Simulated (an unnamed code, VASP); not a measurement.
One calculation of LiNbO3, two programs

```
Li Nb O
1.0
     2.60451    1.50371    4.73865
    -2.60451    1.50371    4.73865
     0.00000   -3.00742    4.73865
Li Nb O
2 2 6
Direct
  0.35668 0.35668 0.35668
  0.64332 0.64332 0.64332
  0.14378 0.14378 0.14378
  0.85622 0.85622 0.85622
  0.56169 0.95604 0.21559
  0.21559 0.56169 0.95604
  0.95604 0.21559 0.56169
  0.43831 0.04396 0.78441
  0.78441 0.43831 0.04396
  0.04396 0.78441 0.43831
```

Alike in both runs: functional r2SCAN; k mesh 6 × 6 × 6; occupations gaussian, width 0.02 eV; no spin polarisation.

The unnamed code relaxed the structure, and its values are those at the end. VASP's run is a single point on that final structure, the one shown.

```csv
,VASP,unnamed code
version,VASP 6.6.1,unnamed code
potentials or method,"VASP PAW PBE potentials, release 64 (Li_sv, Nb_sv, O), cutoff 520 eV","scalar-relativistic, plane waves, PAW"
valence electrons in the cell,68,68
```

The unnamed code gave:

| Item | Value |
| --- | --- |
| gap on the k mesh at the Fermi level (eV) | 4.43 |
| least direct gap on the mesh (eV) | 4.43 |
| rms of the force components (eV/Å) | 0.002 |

Problem. Which values does VASP return?

Solution. gap on the k mesh at the Fermi level (eV): 4.42; least direct gap on the mesh (eV): 4.42; rms of the force components (eV/Å): 0.022.

VASP's potentials were made for PBE, not for r2SCAN.

Noted on VASP's run: the cutoff is under 1.25 times that of the potentials, so the pressure is a little rough.

Run times:

- unnamed code: 19 s of wall time on 2 threads of an AMD EPYC 9R45 (Zen 5), started by `dft run input.yaml --threads 2 --pin off --max-ram 5120MiB --backend cpu --events-out ev --progress --plain --runs-dir out`.

Each run was timed once on a shared host, so it is rough. The unnamed code's time covers its whole relaxation, of 5 steps. The unnamed code was a development build. These times show the scale of the cost.
